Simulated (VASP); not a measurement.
# SnO2 in VASP: notebook

Runs on SnO2. Level: PBE. Tasks: single point.

Program: VASP 6.6.1. These are calculated values, not measurements. Logs are shortened: lines on timing, memory, paths and dates and some standing lists are left out, and cuts for length are marked.

## (1) The cell of the first run

The typed cell holds 6 atoms: a = 4.964 Å, b = 4.964 Å, c = 3.063 Å, α = 90.00°, β = 90.00°, γ = 90.00°.

## (2) Single point, PBE

Input file INCAR:

```
PREC = Accurate ; ENCUT = 520
EDIFF = 1E-7 ; ISMEAR = 0
SIGMA = 0.05 ; LREAL = False
LASPH = True ; NELM = 100
ALGO = Normal ; ISIF = 2
LWAVE = False ; LCHARG = True
GGA = PE ; LELF = True
LVHAR = True ; NBANDS = 35
```

Input file KPOINTS:

```
regular mesh
0
Gamma
  6 6 8
```

Input file POSCAR:

```
SnO2
1.0
    4.9639256357      0.0000000000      0.0000000000
    0.0000000000      4.9639396849      0.0000000000
    0.0000000000      0.0000000000      3.0627421172
Sn O
2 4
Direct
    0.5000000000      0.5000000000      0.5000000000
    0.0000000000      0.0000000000      0.0000000000
    0.2772793161      0.2773372085      0.0000000000
    0.7772793161      0.2226627915      0.5000000000
    0.2227206839      0.7773372085      0.5000000000
    0.7227206839      0.7226627915      0.0000000000
```

Potentials or basis: VASP PAW PBE potentials, release 64 (Sn_d, O).

Command:

```
cat potpaw_PBE.64/Sn_d/POTCAR potpaw_PBE.64/O/POTCAR > POTCAR
mpirun -np 1 vasp_std > vasp.out
```

OUTCAR:

```text
PREC = Accurate
   ENCUT = 520
   EDIFF = 1E-7
   ISMEAR = 0
   LREAL = False
   LASPH = True
   NELM = 100
   ISIF = 2
   GGA = PE

 ion  position               nearest neighbor table
   1  0.500  0.500  0.500-   4 1.95   5 1.95   3 2.19   6 2.19   3 2.19   6 2.19
   2  0.000  0.000  0.000-   3 1.95   6 1.95   5 2.19   4 2.19   4 2.19   5 2.19
   3  0.277  0.277  0.000-   2 1.95   1 2.19   1 2.19
   4  0.777  0.223  0.500-   1 1.95   2 2.19   2 2.19
   5  0.223  0.777  0.500-   1 1.95   2 2.19   2 2.19
   6  0.723  0.723  0.000-   2 1.95   1 2.19   1 2.19

  LATTYP: Found a simple tetragonal cell.
 ALAT       =     4.9639256357
 C/A-ratio  =     0.6170000000

  Lattice vectors:

 A1 = (   4.9639256357,   0.0000000000,   0.0000000000)
 A2 = (   0.0000000000,   4.9639396849,   0.0000000000)
 A3 = (   0.0000000000,   0.0000000000,   3.0627421172)

Analysis of symmetry for initial positions (statically):
=====================================================================
 Subroutine PRICEL returns:
 Original cell was already a primitive cell.

 Routine SETGRP: Setting up the symmetry group for a
 simple tetragonal supercell.

 Subroutine GETGRP returns: Found  8 space group operations
 (whereof  4 operations were pure point group operations)
 out of a pool of 16 trial point group operations.

The static configuration has the point symmetry C_2h.
 The point group associated with its full space group is D_2h.

Analysis of symmetry for dynamics (positions and initial velocities):
=====================================================================
 Subroutine PRICEL returns:
 Original cell was already a primitive cell.

 Routine SETGRP: Setting up the symmetry group for a
 simple tetragonal supercell.

 Subroutine GETGRP returns: Found  8 space group operations
 (whereof  4 operations were pure point group operations)
 out of a pool of 16 trial point group operations.

The dynamic configuration has the point symmetry C_2h.
 The point group associated with its full space group is D_2h.

 Subroutine INISYM returns: Found  8 space group operations
 (whereof  4 operations are pure point group operations),
 and found     1 'primitive' translations

----------------------------------------------------------------------------------------

                                     Primitive cell

  volume of cell :      75.4679

  direct lattice vectors                    reciprocal lattice vectors
     4.963925636  0.000000000  0.000000000     0.201453461  0.000000000  0.000000000
     0.000000000  4.963939685  0.000000000     0.000000000  0.201452891  0.000000000
     0.000000000  0.000000000  3.062742117     0.000000000  0.000000000  0.326504799

  length of vectors
     4.963925636  4.963939685  3.062742117     0.201453461  0.201452891  0.326504799

  position of ions in fractional coordinates (direct lattice)
     0.500000000  0.500000000  0.500000000
     0.000000000  0.000000000  0.000000000
     0.277279316  0.277337209  0.000000000
     0.777279316  0.222662791  0.500000000
     0.222720684  0.777337209  0.500000000
     0.722720684  0.722662791  0.000000000

  ion indices of the primitive-cell ions
   primitive index   ion index
                 1           1
                 2           2
                 3           3
                 4           4
                 5           5
                 6           6

----------------------------------------------------------------------------------------

 KPOINTS: regular mesh

Automatic generation of k-mesh.
 Grid dimensions read from file:
 generate k-points for:    6    6    8

 Generating k-lattice:

  Cartesian coordinates                     Fractional coordinates (reciprocal lattice)
     0.033575577  0.000000000  0.000000000     0.166666667  0.000000000  0.000000000
     0.000000000  0.033575482  0.000000000     0.000000000  0.166666667  0.000000000
     0.000000000  0.000000000  0.040813100     0.000000000  0.000000000  0.125000000

  Length of vectors
     0.033575577  0.033575482  0.040813100

  Shift w.r.t. Gamma in fractional coordinates (k-lattice)
     0.000000000  0.000000000  0.000000000

 Subroutine IBZKPT returns following result:
 ===========================================

 Found     80 irreducible k-points:

 Following reciprocal coordinates:
            Coordinates               Weight
  0.000000  0.000000  0.000000      1.000000
  0.166667  0.000000  0.000000      2.000000
  0.000000  0.166667  0.000000      2.000000
  0.333333  0.000000  0.000000      2.000000
  0.000000  0.333333  0.000000      2.000000
  0.500000  0.000000  0.000000      1.000000
[... 16 lines left out ...]
  0.000000  0.500000  0.125000      2.000000
  0.166667  0.166667  0.125000      8.000000
 [... further k-points ...]
   k-points           NKPTS =     80   k-points in BZ     NKDIM =     80   number of bands    NBANDS=     35
   number of dos      NEDOS =    301   number of ions     NIONS =      6
   total plane-waves  NPLWV =  38400
   dimension x,y,z NGX =    40 NGY =   40 NGZ =   24
   dimension x,y,z NGXF=    80 NGYF=   80 NGZF=   48
   ions per type =               2   4
   NGX,Y,Z   is equivalent  to a cutoff of  13.40, 13.40, 13.03 a.u.
   NGXF,Y,Z  is equivalent  to a cutoff of  26.79, 26.79, 26.05 a.u.
 SYSTEM =  unknown system
   PREC   = accura    normal or accurate (medium, high low for compatibility)
   ISTART =      0    job   : 0-new  1-cont  2-samecut
   ICHARG =      2    charge: 1-file 2-atom 10-const
   ISPIN  =      1    spin polarized calculation?
   LNONCOLLINEAR =      F non collinear calculations
   LSORBIT =      F    spin-orbit coupling
   LASPH  =      T    aspherical Exc in radial PAW
   ENCUT  =  520.0 eV  38.22 Ry    6.18 a.u.   9.23  9.23  5.69*2*pi/ulx,y,z
   NELM   =    100;   NELMIN=  2; NELMDL= -5     # of ELM steps
   EDIFF  = 0.1E-06   stopping-criterion for ELM
   LREAL  =      F    real-space projection
   EDIFFG = 0.1E-05   stopping-criterion for IOM
   NSW    =      0    number of steps for IOM
   IBRION =     -1    ionic relax: 0-MD 1-quasi-New 2-CG
   NFREE  =      0    steps in history (QN), initial steepest desc. (CG)
   ISIF   =      2    stress and relaxation
   ISYM   =      2    0-nonsym 1-usesym 2-fastsym
   POTIM  = 0.5000    time-step for ionic-motion
   TEBEG  =    0.0;   TEEND  =   0.0 temperature during run
   PSTRESS=    0.0 pullay stress
   NELECT =      52.0000    total number of electrons
   NUPDOWN=      -1.0000    fix difference up-down
   EMIN   =  10.00;   EMAX   =-10.00  energy-range for DOS
   EFERMI =   0.00;   METHOD = LEGACY
   ISMEAR =     0;   SIGMA  =   0.05  broadening in eV -4-tet -1-fermi 0-gaus
   EFERMI_NEDOS =   21; number of points for ismear=-14 and -15
   IALGO  =     38    algorithm
   IMIX   =      4    mixing-type and parameters
     AMIX     =   0.40;   BMIX     =  1.00
     AMIX_MAG =   1.60;   BMIX_MAG =  1.00
  volume/ion in A,a.u.               =      12.58        84.88
  Fermi-wavevector in a.u.,A,eV,Ry     =   1.445956  2.732461 28.446926  2.090790
  Thomas-Fermi vector in A             =   2.564080
   LORBIT       =      0    0 simple, 1 ext, 2 COOP (PROOUT), +10 PAW based schemes
   GGA     = PE    functional components
   LHFCALC =     F    Hartree Fock is set to
   AEXX    =    0.0000 exact exchange contribution
   IVDW    =     0    specifies the selected vdW correction
   LEPSILON=     F    determine dielectric tensor
   LRPA    =     F    only Hartree local field effects (RPA)
 non-spin polarized calculation
 Gauss-broadening in eV      SIGMA  =   0.05
  energy-cutoff  :      520.00
  volume of cell :       75.47
 maximum number of plane-waves:      2063
 NGX is ok and might be reduce to    40

 number of electron      52.0000008 magnetization

 Free energy of the ion-electron system (eV)
  ---------------------------------------------------
  ext. energy  EPLUGINS =         0.00000000
  ---------------------------------------------------
  free energy    TOTEN  =       -35.75810316 eV

  energy without entropy =      -35.75801662  energy(sigma->0) =      -35.75805989

 E-fermi :   5.6228     XC(G=0): -10.9867

 val. band max:        5.5581429093   @ k =   0.0000   0.0000   0.1250
 cond. band min:       5.6716127809   @ k =   0.0000   0.0000   0.0000
 fundamental gap:      0.1134698716
 Fermi energy:         5.6228299313

 k-point     1 :       0.0000    0.0000    0.0000
  band No.  band energies     occupation
      1     -15.9111      2.00000
      2     -15.3401      2.00000
      3     -15.0302      2.00000
      4     -14.9287      2.00000
      5     -14.8599      2.00000
      6     -14.8599      2.00000
[... 27 lines left out ...]
     34      17.7681      0.00000
     35      17.7689      0.00000

 k-point     2 :       0.1667    0.0000    0.0000
  band No.  band energies     occupation
      1     -15.8773      2.00000
      2     -15.3788      2.00000
      3     -15.0271      2.00000
      4     -14.9442      2.00000
      5     -14.8578      2.00000
      6     -14.8577      2.00000
[... 27 lines left out ...]
     34      17.5986      0.00000
     35      17.7088      0.00000

 k-point     3 :       0.0000    0.1667    0.0000
  band No.  band energies     occupation
      1     -15.8773      2.00000
      2     -15.3788      2.00000
      3     -15.0271      2.00000
      4     -14.9442      2.00000
      5     -14.8578      2.00000
      6     -14.8577      2.00000
[... 27 lines left out ...]
     34      17.5993      0.00000
     35      17.7081      0.00000
[... 723 lines left out ...]
 k-point    23 :       0.0000    0.5000    0.1250
  band No.  band energies     occupation
      1     -15.6295      2.00000
      2     -15.6295      2.00000
      3     -14.9882      2.00000
      4     -14.9882      2.00000
      5     -14.8876      2.00000
      6     -14.8876      2.00000
[... 27 lines left out ...]
     34      15.9829      0.00000
     35      18.0833      0.00000

 k-point    24 :       0.1667    0.1667    0.1250
  band No.  band energies     occupation
      1     -15.8106      2.00000
      2     -15.4108      2.00000
      3     -14.9929      2.00000
      4     -14.9636      2.00000
      5     -14.9479      2.00000
      6     -14.8761      2.00000
[... 27 lines left out ...]
     34      17.3589      0.00000
     35      17.3594      0.00000

 [... further k-points ...]

------------------------ aborting loop because EDIFF is reached ----------------------------------------

  FORCE on cell =-STRESS in cart. coord.  units (eV):
  Direction    XX          YY          ZZ          XY          YZ          ZX
  --------------------------------------------------------------------------------------
  -------------------------------------------------------------------------------------
  Total       -0.6366641     -0.6304950      5.3939079      0.0000000      0.0000000      0.0000000
  in kB      -13.5163288    -13.3853587    114.5122411      0.0000000      0.0000000      0.0000000
  external PRESSURE =      29.2035179 kB  Pullay stress =       0.0000000 kB

 VOLUME and BASIS-vectors are now :
 -----------------------------------------------------------------------------
  energy-cutoff  :      520.00
  volume of cell :       75.47
      direct lattice vectors                 reciprocal lattice vectors
     4.963925636  0.000000000  0.000000000     0.201453461  0.000000000  0.000000000
     0.000000000  4.963939685  0.000000000     0.000000000  0.201452891  0.000000000
     0.000000000  0.000000000  3.062742117     0.000000000  0.000000000  0.326504799

 POSITION                                       TOTAL-FORCE (eV/Angst)
 -----------------------------------------------------------------------------------
      2.48196      2.48197      1.53137         0.000000      0.000000      0.000000
      0.00000      0.00000      0.00000         0.000000      0.000000      0.000000
      1.37639      1.37669      0.00000         2.257710      2.257678      0.000000
      3.85836      1.10528      1.53137         2.257710     -2.257678      0.000000
      1.10557      3.85866      1.53137        -2.257710      2.257678     -0.000000
      3.58753      3.58725      0.00000        -2.257710     -2.257678     -0.000000
 -----------------------------------------------------------------------------------
    total drift:                                0.000000     -0.000000     -0.000000

  FREE ENERGIE OF THE ION-ELECTRON SYSTEM (eV)
  ---------------------------------------------------
  free  energy   TOTEN  =       -35.7581031627 eV

  energy  without entropy=      -35.7580166154  energy(sigma->0) =      -35.75805989
```

Run time: 82 s. Hardware: 1 thread of Intel Xeon 6975P-C (Granite Rapids), shared host; peak memory 0.3 GiB.

Results:

```
Free energy            : -35.7581 eV
Pressure               : 2.9 GPa
Largest force          : 3.193 eV/Å
Band gap on the k mesh : 0.11 eV (least direct gap 0.29 eV)
```

Forces on the atoms (eV/Å):
```
Sn   0.000  0.000  0.000
Sn   0.000  0.000  0.000
O    2.258  2.258  0.000
O    2.258 -2.258  0.000
O   -2.258  2.258  0.000
O   -2.258 -2.258  0.000
```

Stress tensor (GPa, compression positive):
```
-1.35  0.00  0.00
 0.00 -1.34  0.00
 0.00  0.00 11.45
```

Caveat: the stress differs along the axes, from -1 to 11 GPa; semilocal functionals underestimate gaps, and a narrow one can read as zero; spin-orbit coupling is left out, which moves the levels of the heavy elements; forces of over 1 eV/Å act on the atoms, so gaps and moduli don't describe the material at rest. A k mesh can miss the band edges.

[end of part 1 of 2]
